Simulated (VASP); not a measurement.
Input of a VASP 6.6.1 run:

File INCAR:

```
PREC = Accurate ; ENCUT = 450
EDIFF = 1E-7 ; ISMEAR = 0
SIGMA = 0.01 ; LREAL = False
LASPH = True ; NELM = 120
ALGO = Normal ; ISIF = 2
LWAVE = False ; LCHARG = False
GGA = PE ; IBRION = 2
NSW = 80 ; EDIFFG = -0.01
GGA_COMPAT = False ; NELMIN = 4
NELMDL = -8
```

File KPOINTS:

```
Automatic mesh
0
Gamma
  1 1 1
```

File POSCAR:

```
H
1.0
   11.0000000000      0.0000000000      0.0000000000
    0.0000000000     11.5000000000      0.0000000000
    0.0000000000      0.0000000000     12.0000000000
H
2
Direct
    0.5000000000      0.5000000000      0.4690000000
    0.5000000000      0.5000000000      0.5310000000
```

Potentials or basis: VASP PAW PBE potentials, release 64 (H).

Launch:

```console
$ cat potpaw_PBE.64/H/POTCAR > POTCAR
$ mpirun -np 1 vasp_gam > vasp.out
```

(1) What does it give for the energy gained by relaxing?

(2) What does it give for the gap between the frontier levels?

## Answers

(1) 0.3 meV/atom.

(2) 10.19 eV.

The PBE relaxation behind this (2 atoms in its input) needed 3 min on one MPI rank of Intel Xeon 8481C. The host was shared, so the time is rough.
